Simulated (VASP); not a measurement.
Runs of VASP 6.6.1 on Ti. The structure is that of space group Fm-3m (No. 225), or close to it. The cells are those of the table. This isn't the form of Ti at room conditions, which is hcp.

```csv
fixed moment (μB),cell,pressure (GPa),moment (μB)
1.0,"a = 2.965 Å, angles 60.0°, 1 atom",-3.5,1.00
0.125,"a = 2.965 Å, angles 60.0°, 1 atom",-5.7,0.12
0.75,"a = 2.908 Å, angles 60.0°, 1 atom",(b),0.75
0.875,"a = 2.965 Å, angles 60.0°, 1 atom",-4.0,0.88
0.625,"a = 2.908 Å, angles 60.0°, 1 atom",0.8,0.62
0.25,"a = 3.020 Å, angles 60.0°, 1 atom",-10.0,0.25
0.5,"a = 2.965 Å, angles 60.0°, 1 atom",-5.2,0.50
0.5,"a = 2.908 Å, angles 60.0°, 1 atom",(c),0.50
0.25,"a = 2.965 Å, angles 60.0°, 1 atom",-5.6,0.25
0.25,"a = 2.908 Å, angles 60.0°, 1 atom",(a),0.25
1.0,"a = 2.908 Å, angles 60.0°, 1 atom",(d),1.00
0.875,"a = 2.908 Å, angles 60.0°, 1 atom",1.9,0.88
```

Alike in all rows: task single point; level PBE; potentials or basis VASP PAW PBE potentials, release 64 (Ti_sv); spin collinear; k mesh 20 × 20 × 20; cutoff (eV) 520; smearing gaussian 0.15 eV.

**Question.** Estimate the missing entries.

**Answer.** (a) 0.0; (b) 1.3; (c) 0.4; (d) 2.6.

Caveats: the total moment is fixed, so each spin has its own Fermi level and the state may be an excited one; the cell stands under tension (at least some runs).

Cost: 12 timed runs behind this (PBE single point) took 40 s to 2.2 min of wall time each (median 79 s), on one MPI rank of AMD EPYC 9R45 (Zen 5) or Intel Xeon 6975P-C (Granite Rapids). Launch command: `mpirun -np 1 vasp_std > vasp.out`. The hosts were shared with other jobs, which can slow a run.
